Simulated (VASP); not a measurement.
# Ga3SbSe4 (P4/mmm) in VASP: notebook, part 2 of 2

VASP 6.6.1.

## 3. Single point, PBE

This run uses another cell than the first one, of 24.04 Å³/atom.

INCAR reads:

```
  PREC = Accurate
  ENCUT = 500
  EDIFF = 1E-6
  ISMEAR = 0
  SIGMA = 0.15
  LREAL = False
  LASPH = True
  NELM = 120
  ALGO = Normal
  ISIF = 2
  LWAVE = False
  LCHARG = False
  GGA = PE
  NBANDS = 44
  GGA_COMPAT = False
```

KPOINTS reads:

```
regular mesh
0
Gamma
  3 3 2
```

POSCAR reads:

```
Ga3SbSe4
1.0
    5.0296745286      0.0000000000      0.0000000000
    0.0000000000      5.0296745286      0.0000000000
    0.0000000000      0.0000000000      7.6016325997
Ga Sb Se
3 1 4
Direct
    0.0000000000      0.0000000000      0.0000000000
    0.5000000000      0.5000000000      0.6641219394
    0.5000000000      0.5000000000      0.3358780606
    0.0000000000      0.0000000000      0.5000000000
    0.0000000000      0.5000000000      0.7505620499
    0.5000000000      0.0000000000      0.7505620499
    0.0000000000      0.5000000000      0.2494379501
    0.5000000000      0.0000000000      0.2494379501
```

Potentials or basis: VASP PAW PBE potentials, release 64 (Ga_d, Sb, Se).

Started as:

```console
cat potpaw_PBE.64/Ga_d/POTCAR potpaw_PBE.64/Sb/POTCAR potpaw_PBE.64/Se/POTCAR > POTCAR
mpirun -np 1 vasp_std > vasp.out
```

OUTCAR:

```text
PREC = Accurate
   ENCUT = 500
   EDIFF = 1E-6
   ISMEAR = 0
   LREAL = False
   LASPH = True
   NELM = 120
   ISIF = 2
   GGA = PE

 ion  position               nearest neighbor table
   1  0.000  0.000  0.000-
   2  0.500  0.500  0.664-   3 2.50   5 2.60   6 2.60   6 2.60   5 2.60
   3  0.500  0.500  0.336-   2 2.50   7 2.60   8 2.60   8 2.60   7 2.60
   4  0.000  0.000  0.500-   5 3.15   6 3.15   7 3.15   8 3.15   5 3.15   7 3.15   6 3.15   8 3.15

   5  0.000  0.500  0.751-   2 2.60   2 2.60   4 3.15   4 3.15
   6  0.500  0.000  0.751-   2 2.60   2 2.60   4 3.15   4 3.15
   7  0.000  0.500  0.249-   3 2.60   3 2.60   4 3.15   4 3.15
   8  0.500  0.000  0.249-   3 2.60   3 2.60   4 3.15   4 3.15

  LATTYP: Found a simple tetragonal cell.
 ALAT       =     5.0296745286
 C/A-ratio  =     1.5113567601

  Lattice vectors:

 A1 = (   5.0296745286,   0.0000000000,   0.0000000000)
 A2 = (   0.0000000000,   5.0296745286,   0.0000000000)
 A3 = (   0.0000000000,   0.0000000000,   7.6016325997)

Analysis of symmetry for initial positions (statically):
=====================================================================
 Subroutine PRICEL returns:
 Original cell was already a primitive cell.

 Routine SETGRP: Setting up the symmetry group for a
 simple tetragonal supercell.

 Subroutine GETGRP returns: Found 16 space group operations
 (whereof 16 operations were pure point group operations)
 out of a pool of 16 trial point group operations.

The static configuration has the point symmetry D_4h.

Analysis of symmetry for dynamics (positions and initial velocities):
=====================================================================
 Subroutine PRICEL returns:
 Original cell was already a primitive cell.

 Routine SETGRP: Setting up the symmetry group for a
 simple tetragonal supercell.

 Subroutine GETGRP returns: Found 16 space group operations
 (whereof 16 operations were pure point group operations)
 out of a pool of 16 trial point group operations.

The dynamic configuration has the point symmetry D_4h.

 Subroutine INISYM returns: Found 16 space group operations
 (whereof 16 operations are pure point group operations),
 and found     1 'primitive' translations

----------------------------------------------------------------------------------------

                                     Primitive cell

  volume of cell :     192.3033

  direct lattice vectors                    reciprocal lattice vectors
     5.029674529  0.000000000  0.000000000     0.198820022  0.000000000  0.000000000
     0.000000000  5.029674529  0.000000000     0.000000000  0.198820022  0.000000000
     0.000000000  0.000000000  7.601632600     0.000000000  0.000000000  0.131550688

  length of vectors
     5.029674529  5.029674529  7.601632600     0.198820022  0.198820022  0.131550688

  position of ions in fractional coordinates (direct lattice)
     0.000000000  0.000000000  0.000000000
     0.500000000  0.500000000  0.664121939
     0.500000000  0.500000000  0.335878061
[... 40 lines left out ...]

 Found      6 irreducible k-points:

 Following reciprocal coordinates:
            Coordinates               Weight
  0.000000  0.000000  0.000000      1.000000
  0.333333  0.000000  0.000000      4.000000
  0.333333  0.333333  0.000000      4.000000
  0.000000  0.000000  0.500000      1.000000
  0.333333  0.000000  0.500000      4.000000
  0.333333  0.333333  0.500000      4.000000
   k-points           NKPTS =      6   k-points in BZ     NKDIM =      6   number of bands    NBANDS=     44
   number of dos      NEDOS =    301   number of ions     NIONS =      8
   total plane-waves  NPLWV =  89600
   dimension x,y,z NGX =    40 NGY =   40 NGZ =   56
   dimension x,y,z NGXF=    80 NGYF=   80 NGZF=  112
   ions per type =               3   1   4
   NGX,Y,Z   is equivalent  to a cutoff of  13.22, 13.22, 12.25 a.u.
   NGXF,Y,Z  is equivalent  to a cutoff of  26.44, 26.44, 24.49 a.u.
 SYSTEM =  unknown system
   PREC   = accura    normal or accurate (medium, high low for compatibility)
   ISTART =      0    job   : 0-new  1-cont  2-samecut
   ICHARG =      2    charge: 1-file 2-atom 10-const
   ISPIN  =      1    spin polarized calculation?
   LNONCOLLINEAR =      F non collinear calculations
   LSORBIT =      F    spin-orbit coupling
   LASPH  =      T    aspherical Exc in radial PAW
   ENCUT  =  500.0 eV  36.75 Ry    6.06 a.u.   9.17  9.17 13.86*2*pi/ulx,y,z
   NELM   =    120;   NELMIN=  2; NELMDL= -5     # of ELM steps
   EDIFF  = 0.1E-05   stopping-criterion for ELM
   LREAL  =      F    real-space projection
   EDIFFG = 0.1E-04   stopping-criterion for IOM
   NSW    =      0    number of steps for IOM
   IBRION =     -1    ionic relax: 0-MD 1-quasi-New 2-CG
   NFREE  =      0    steps in history (QN), initial steepest desc. (CG)
   ISIF   =      2    stress and relaxation
   ISYM   =      2    0-nonsym 1-usesym 2-fastsym
   POTIM  = 0.5000    time-step for ionic-motion
   TEBEG  =    0.0;   TEEND  =   0.0 temperature during run
   PSTRESS=    0.0 pullay stress
   NELECT =      68.0000    total number of electrons
   NUPDOWN=      -1.0000    fix difference up-down
   EMIN   =  10.00;   EMAX   =-10.00  energy-range for DOS
   EFERMI =   0.00;   METHOD = LEGACY
   ISMEAR =     0;   SIGMA  =   0.15  broadening in eV -4-tet -1-fermi 0-gaus
   EFERMI_NEDOS =   21; number of points for ismear=-14 and -15
   IALGO  =     38    algorithm
   IMIX   =      4    mixing-type and parameters
     AMIX     =   0.40;   BMIX     =  1.00
     AMIX_MAG =   1.60;   BMIX_MAG =  1.00
  volume/ion in A,a.u.               =      24.04       162.22
  Fermi-wavevector in a.u.,A,eV,Ry     =   1.157663  2.187666 18.234314  1.340184
  Thomas-Fermi vector in A             =   2.294273
   LORBIT       =      0    0 simple, 1 ext, 2 COOP (PROOUT), +10 PAW based schemes
   GGA     = PE    functional components
   LHFCALC =     F    Hartree Fock is set to
   AEXX    =    0.0000 exact exchange contribution
   IVDW    =     0    specifies the selected vdW correction
   LEPSILON=     F    determine dielectric tensor
   LRPA    =     F    only Hartree local field effects (RPA)
 non-spin polarized calculation
 Gauss-broadening in eV      SIGMA  =   0.15
  energy-cutoff  :      500.00
  volume of cell :      192.30
 maximum number of plane-waves:      4900
 NGX is ok and might be reduce to    40

 number of electron      68.0000015 magnetization

 Free energy of the ion-electron system (eV)
  ---------------------------------------------------
  ext. energy  EPLUGINS =         0.00000000
  ---------------------------------------------------
  free energy    TOTEN  =       -27.75568975 eV

  energy without entropy =      -27.72512268  energy(sigma->0) =      -27.74040622

 E-fermi :   4.3511     XC(G=0):  -9.6911

 val. band max:        4.1093064410   @ k =   0.3333   0.0000   0.5000
 cond. band min:       4.3841676288   @ k =   0.0000   0.0000   0.0000
 fundamental gap:      0.2748611878
 Fermi energy:         4.3511393616

 k-point     1 :       0.0000    0.0000    0.0000
  band No.  band energies     occupation
      1     -10.8900      2.00000
      2     -10.8111      2.00000
      3     -10.7678      2.00000
      4     -10.7187      2.00000
      5     -10.7187      2.00000
      6     -10.6384      2.00000
[... 271 lines left out ...]
     43       9.1011      0.00000
     44       9.2612      0.00000

------------------------ aborting loop because EDIFF is reached ----------------------------------------

  FORCE on cell =-STRESS in cart. coord.  units (eV):
  Direction    XX          YY          ZZ          XY          YZ          ZX
  --------------------------------------------------------------------------------------
  -------------------------------------------------------------------------------------
  Total        0.4998606      0.4998606      0.1398489      0.0000000      0.0000000      0.0000000
  in kB        4.1645957      4.1645957      1.1651531      0.0000000      0.0000000      0.0000000
  external PRESSURE =       3.1647815 kB  Pullay stress =       0.0000000 kB

 VOLUME and BASIS-vectors are now :
 -----------------------------------------------------------------------------
  energy-cutoff  :      500.00
  volume of cell :      192.30
      direct lattice vectors                 reciprocal lattice vectors
     5.029674529  0.000000000  0.000000000     0.198820022  0.000000000  0.000000000
     0.000000000  5.029674529  0.000000000     0.000000000  0.198820022  0.000000000
     0.000000000  0.000000000  7.601632600     0.000000000  0.000000000  0.131550688

 POSITION                                       TOTAL-FORCE (eV/Angst)
 -----------------------------------------------------------------------------------
      0.00000      0.00000      0.00000         0.000000     -0.000000     -0.000000
      2.51484      2.51484      5.04841         0.000000     -0.000000     -0.002580
      2.51484      2.51484      2.55322         0.000000      0.000000      0.002580
      0.00000      0.00000      3.80082         0.000000     -0.000000     -0.000000
      0.00000      2.51484      5.70550        -0.000000     -0.000000     -0.044311
      2.51484      0.00000      5.70550        -0.000000     -0.000000     -0.044311
      0.00000      2.51484      1.89614         0.000000     -0.000000      0.044311
      2.51484      0.00000      1.89614         0.000000     -0.000000      0.044311
 -----------------------------------------------------------------------------------
    total drift:                               -0.000000      0.000000      0.000000

  FREE ENERGIE OF THE ION-ELECTRON SYSTEM (eV)
  ---------------------------------------------------
  free  energy   TOTEN  =       -27.7556897506 eV

  energy  without entropy=      -27.7251226828  energy(sigma->0) =      -27.74040622
```

Wall time 52 s (1 thread of Intel Xeon (Emerald Rapids), shared host); peak memory 0.3 GiB.

Results:

```
Free energy            : -27.7557 eV
Pressure               : 0.3 GPa
Largest force          : 0.044 eV/Å
Band gap on the k mesh : zero (bands 34 and 35 overlap by 1.38 eV)
```

Forces in eV/Å, atoms in the order of the input:
```
Ga   0.000  0.000  0.000
Ga   0.000  0.000 -0.003
Ga   0.000  0.000  0.003
Sb   0.000  0.000  0.000
Se   0.000  0.000 -0.044
Se   0.000  0.000 -0.044
Se   0.000  0.000  0.044
Se   0.000  0.000  0.044
```

Stress tensor (GPa, compression positive):
```
0.42 0.00 0.00
0.00 0.42 0.00
0.00 0.00 0.12
```

Caveat: the k points lie up to 0.42 Å⁻¹ apart, too coarse for converged energies and pressures of a metal; spin-orbit coupling is left out, which moves the levels of the heavy elements.

The gap in the log of VASP goes by the Fermi energy; the results here count the filled bands.